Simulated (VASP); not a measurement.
VF3, 8 atoms in the cell. It takes space group R-3c (No. 167, trigonal). Conventional cell: a = 5.119 Å, b = 5.119 Å, c = 13.310 Å, α = 90.00°, β = 90.00°, γ = 120.00°. Within 2.5 Å of V (site symmetry -3) lie 6 F at 1.92 Å. Within 2.5 Å of F (site symmetry 2) lie 2 V at 1.92 Å. 

* Program: VASP 6.6.1
* Task: single point
* Functional: r2SCAN
* Potentials or basis: VASP PAW PBE potentials, release 64 (V_sv, F)
* Cutoff: 520 eV
* k mesh: 5 × 5 × 5
* Occupations: fermi-dirac, width 0.0347 eV
* Spin: collinear spin, antiferromagnetic start
* Starting moments: [2.0, -2.0, 0.0, 0.0, 0.0, 0.0, 0.0, 0.0] μB
* Dipole correction: no
* Further INCAR settings: ALGO = Normal; EDIFF = 1e-06; NBANDS = 48

Potentials or basis: VASP PAW PBE potentials, release 64 (V_sv, F).

Command:

```sh
$ cat potpaw_PBE.64/V_sv/POTCAR potpaw_PBE.64/F/POTCAR > POTCAR
$ cp INCAR.step1 INCAR
$ mpirun -np 1 vasp_std > vasp.out
$ cp INCAR.step2 INCAR
$ mpirun -np 1 vasp_std > vasp.out
```

Hardware: 1 thread of Intel Xeon 8259CL, on a shared host.

Question: How long does it take, and how much memory?

Answer: Run time: 20 min on 1 thread of Intel Xeon 8259CL, on a shared host, peak memory 0.39 GiB. Counts: k points 19.
